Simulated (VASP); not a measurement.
# Co in VASP: further runs, part 2 of 2

VASP 6.6.1.

## Step 3: Single point, PBE, collinear spin, ferromagnetic start

This run uses another cell than the first one: it holds 2 atoms, not 1.

Contents of INCAR:

```
PREC = Accurate
ENCUT = 520
EDIFF = 1E-6
ISMEAR = -1
SIGMA = 0.1
LREAL = False
LASPH = True
NELM = 150
ALGO = Normal
ISIF = 2
LWAVE = False
LCHARG = True
ISPIN = 2
MAGMOM = -1.666 -1.666
LORBIT = 11
LMAXMIX = 4
GGA = PE
LELF = True
LVHAR = True
NBANDS = 20
```

Contents of KPOINTS:

```
regular mesh
0
Gamma
  7 7 5
```

Contents of POSCAR:

```
Co
1.0
    2.4430857740      0.0000000000      0.0000000000
    0.0000000000      2.4430857740      0.0000000000
    0.0000000000      0.0000000000      3.4532984674
Co
2
Direct
    0.0000000000      0.0000000000      0.0000000000
    0.5000000000      0.5000000000      0.5000000000
```

Potentials or basis: VASP PAW PBE potentials, release 64 (Co).

Run with:

```
$ cat potpaw_PBE.64/Co/POTCAR > POTCAR
$ mpirun -np 1 vasp_std > vasp.out
```

OUTCAR:

```text
PREC = Accurate
   ENCUT = 520
   EDIFF = 1E-6
   ISMEAR = -1
   LREAL = False
   LASPH = True
   NELM = 150
   ISIF = 2
   ISPIN = 2
   LORBIT = 11
   GGA = PE

 ion  position               nearest neighbor table
   1  0.000  0.000  0.000-   2 2.44   2 2.44   2 2.44   2 2.44   2 2.44   2 2.44   2 2.44   2 2.44

   2  0.500  0.500  0.500-   1 2.44   1 2.44   1 2.44   1 2.44   1 2.44   1 2.44   1 2.44   1 2.44

  LATTYP: Found a simple tetragonal cell.
 ALAT       =     2.4430857740
 C/A-ratio  =     1.4134986598

[... 1352 lines left out ...]
  external PRESSURE =     127.2155012 kB  Pullay stress =       0.0000000 kB

 VOLUME and BASIS-vectors are now :
 -----------------------------------------------------------------------------
  energy-cutoff  :      520.00
  volume of cell :       20.61
      direct lattice vectors                 reciprocal lattice vectors
     2.443085774  0.000000000  0.000000000     0.409318416  0.000000000  0.000000000
     0.000000000  2.443085774  0.000000000     0.000000000  0.409318416  0.000000000
     0.000000000  0.000000000  3.453298467     0.000000000  0.000000000  0.289578213

 POSITION                                       TOTAL-FORCE (eV/Angst)
 -----------------------------------------------------------------------------------
      0.00000      0.00000      0.00000         0.000000     -0.000000      0.000000
      1.22154      1.22154      1.72665        -0.000000      0.000000      0.000000
 -----------------------------------------------------------------------------------
    total drift:                                0.000000     -0.000000     -0.000000

  FREE ENERGIE OF THE ION-ELECTRON SYSTEM (eV)
  ---------------------------------------------------
  free  energy   TOTEN  =       -14.0228648448 eV

  energy  without entropy=      -13.9459447244  energy(sigma->0) =      -13.98440478

 total charge

# of ion       s       p       d       tot
------------------------------------------
    1        0.512   0.569   7.296   8.378
    2        0.512   0.569   7.296   8.378
--------------------------------------------------
tot          1.024   1.139  14.593  16.756

 magnetization (x)

# of ion       s       p       d       tot
------------------------------------------
    1        0.014   0.051  -1.646  -1.580
    2        0.014   0.051  -1.646  -1.580
--------------------------------------------------
tot          0.029   0.103  -3.292  -3.161
```

It took 23 s on 1 thread of Intel Xeon Platinum 8375C at 2.90GHz (Ice Lake), shared host; peak memory 0.13 GiB.

What came out:

```
Free energy                                           : -14.0229 eV
Pressure                                              : 12.7 GPa
Net moment                                            : -3.14 μB per cell
Site moments                                          : Co -1.58 μB
Valence electrons inside the program's atomic spheres : Co 8.38
```

Caveat: the k points lie up to 0.37 Å⁻¹ apart.

## Step 4: Single point, PBE

This run uses another cell than the first one, of 10.34 Å³/atom, 0.946 times its volume.

Contents of INCAR:

```
ALGO = Normal
EDIFF = 1E-6
ENCUT = 520
GGA = PE
ISIF = 2
ISMEAR = -1
LASPH = True
LCHARG = False
LREAL = False
LWAVE = False
NBANDS = 10
NELM = 60
PREC = Accurate
SIGMA = 0.1
```

Contents of KPOINTS:

```
k-points
0
Gamma
  8 8 8
```

Contents of POSCAR:

```
Co
1.0
    0.0000000000      1.7289085811      1.7289085811
    1.7289085811      0.0000000000      1.7289085811
    1.7289085811      1.7289085811      0.0000000000
Co
1
Direct
    0.0000000000      0.0000000000      0.0000000000
```

Run with:

```
$ cat potpaw_PBE.64/Co/POTCAR > POTCAR
$ mpirun -np 1 vasp_std > vasp.out
```

Run time: 7.8 s. Hardware: 1 thread of AMD EPYC 7R13, shared host; peak memory 0.09 GiB.

It converged, with:

* Free energy: -6.8612 eV
* Pressure: -0.2 GPa

Levels at points of the mesh, in eV from the Fermi level:
| k point | band 1 | band 2 | band 3 | band 4 | band 5 | band 6 | band 7 | band 8 |
| --- | --- | --- | --- | --- | --- | --- | --- | --- |
| (0.00, 0.00, 0.00) | -9.12 | -1.93 | -1.93 | -1.93 | -0.59 | -0.59 | 23.46 | 28.42 |
| (0.50, 0.00, 0.00) | -4.86 | -2.00 | -2.00 | -0.16 | 0.32 | 0.32 | 7.16 | 22.04 |
| (0.50, 0.50, 0.00) | -4.83 | -4.16 | 0.30 | 0.55 | 0.55 | 2.78 | 10.67 | 15.65 |

Caveat: the k points lie up to 0.39 Å⁻¹ apart; the run has no spin polarisation.

## Step 5: Overview

```tsv
spin	cell	k mesh	gap on the mesh (eV)	pressure (GPa)	moment (μB)
collinear, ferromagnetic start	a = 2.491 Å, angles 60.0°, 1 atom	8 × 8 × 8	none	0.0	1.69
collinear, ferromagnetic start	a = 2.443, b = 2.443, c = 3.453 Å, 2 atoms	7 × 7 × 5	none	12.7	3.14
off	a = 2.445 Å, angles 60.0°, 1 atom	8 × 8 × 8	none	-0.2	-
```

Alike in all rows: task single point; level PBE; potentials or basis VASP PAW PBE potentials, release 64 (Co); cutoff (eV) 520; smearing fermi-dirac 0.1 eV.

Caveats: all runs use coarse meshes.

Total energies depend on the potentials used, so only differences within one code and one set of settings carry meaning.
